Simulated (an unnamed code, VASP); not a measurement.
# BaIr2 in VASP and in the unnamed code

Contents of INCAR:

```
PREC     = Accurate       # precision mode
ENCUT    = 520            # plane-wave cutoff, eV
EDIFF    = 1E-7           # SCF threshold, eV
ISMEAR   = 0              # smearing method
SIGMA    = 0.1            # smearing width, eV
LREAL    = False          # projectors in reciprocal space
LASPH    = True           # aspherical terms in the spheres
NELM     = 60             # most SCF steps
ALGO     = Normal         # electronic algorithm
ISIF     = 2              # what is computed and relaxed
LWAVE    = False          # write WAVECAR
LCHARG   = False          # write CHGCAR
GGA      = PE             # functional
NBANDS   = 21             # bands
```

File KPOINTS:

```
Automatic mesh
0
Gamma
  6 6 4
```

The input POSCAR:

```
BaIr2
1.0
    4.2638715000      0.0000000000      0.0000000000
   -2.1319357000      3.6926210000      0.0000000000
    0.0000000000      0.0000000000      4.9916506000
Ba Ir
1 2
Direct
    0.0000000000      0.0000000000      0.0000000000
    0.6666667000      0.3333333000      0.5000000000
    0.3333333000      0.6666667000      0.5000000000
```

Input for the unnamed code:

```yaml
crystal:
  lattice:
    - [4.2638715, 0.0, 0.0]
    - [-2.1319357, 3.692621, 0.0]
    - [0.0, 0.0, 4.9916506]
  atoms:
    - { symbol: Ba, position: [0.0, 0.0, 0.0] }
    - { symbol: Ir, position: [0.6666667, 0.3333333, 0.5] }
    - { symbol: Ir, position: [0.3333333, 0.6666667, 0.5] }
basis:
  ecutwfc: 420
kpoints:
  mp_grid: { grid: [6, 6, 4] }
hamiltonian:
  xc: pbe
scf:
  occupations: { method: gaussian, width: 0.1 }
  lower_state_search: "off"
output:
  forces: true
  stress: true
  eigenvalues: true
```

Alike in both runs: task single point; functional PBE; k mesh 6 × 6 × 4; occupations gaussian, width 0.1 eV; no spin polarisation.

|  | VASP | unnamed code |
| --- | --- | --- |
| version | VASP 6.6.1 | unnamed code |
| potentials or method | VASP PAW PBE potentials, release 64 (Ba_sv, Ir) | scalar-relativistic, plane waves, PAW |
| plane-wave cutoff (eV) | 520 | 420 |
| valence electrons in the cell | 28 | 44 |

```csv
,VASP,unnamed code,unnamed code less VASP
gap on the k mesh at the Fermi level (eV),none,none,-
pressure (GPa),0.6,0.1,-0.50
"traceless stress, the component that is largest in VASP (GPa)",-0.22,-0.38,-0.161
```

A gap of «none» marks a metal or a gap that the smearing closes. VASP's potentials hold 28 valence electrons a cell and the unnamed code's 44, so a difference there can come from the potentials and not from the codes.

Neither program's run includes spin-orbit coupling.

Time and hardware:

|  | VASP | unnamed code |
| --- | --- | --- |
| wall time | not given | 2.7 s |
| run on | 1 core | 1 thread |
| processor | Intel Xeon 8259CL | Arm Neoverse V1 |
| launch command | `mpirun -np 1 vasp_std > vasp.out` | `dft run input.yaml --threads 1 --pin off --max-ram 3072MiB --backend cpu --events-out ev --progress --plain --runs-dir out` |

Each time is that of a single run on a shared host, so it is rough. A time includes anything else that the run computed. The unnamed code was a development build. These times show the scale of the cost.
